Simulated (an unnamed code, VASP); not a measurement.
## One calculation of ZnAu, two programs

```
Zn Au
1.0
     3.51481    0.00000    0.00000
    -1.75741    3.04392    0.00000
     0.00000    0.00000    3.38553
Zn Au
1 1
Direct
  0.00000 0.00000 0.00000
  0.66667 0.33333 0.50000
```

Alike in both runs: task relaxation of cell and atoms; functional PBE; k mesh 18 × 18 × 16; occupations gaussian, width 0.1 eV; no spin polarisation.

|  | VASP | unnamed code |
| --- | --- | --- |
| version | VASP 6.6.1 | unnamed code |
| potentials or method | VASP PAW PBE potentials, release 64 (Zn, Au) | scalar-relativistic, plane waves, PAW |
| plane-wave cutoff (eV) | 600 | 420 |
| valence electrons in the cell | 23 | 31 |

The unnamed code gave:

```
gap on the k mesh at the Fermi level, each at its own relaxed structure (eV)  : none
relaxed volume (Å³/atom)                                                      : 19.22
relaxed length of the cell vector where the two differ most in proportion (Å) : 2.817
```

What did VASP give for the same quantities?

gap on the k mesh at the Fermi level, each at its own relaxed structure (eV): none; relaxed volume (Å³/atom): 18.24; relaxed length of the cell vector where the two differ most in proportion (Å): 3.394.

A gap of «none» marks a metal or a gap that the smearing closes. One of these differences is far larger than is usual between the two programs; its cause wasn't traced. VASP's potentials hold 23 valence electrons a cell and the unnamed code's 31, so a difference there can come from the potentials and not from the codes.

Neither program's run includes spin-orbit coupling.

Time and hardware:

|  | VASP | unnamed code |
| --- | --- | --- |
| wall time | not given | 5.7 min |
| run on | 1 core | 1 thread |
| processor | Intel Xeon 6975P-C (Granite Rapids) | Arm Neoverse V2 |
| launch command | `mpirun -np 1 vasp_std > vasp.out` | `dft run input.yaml --threads 1 --pin off --max-ram 2560MiB --backend cpu --events-out ev --progress --plain --runs-dir out` |

Each run was timed once on a host shared with other jobs, which can slow it. The unnamed code's time covers its whole relaxation, of 15 steps. The unnamed code was a development build.
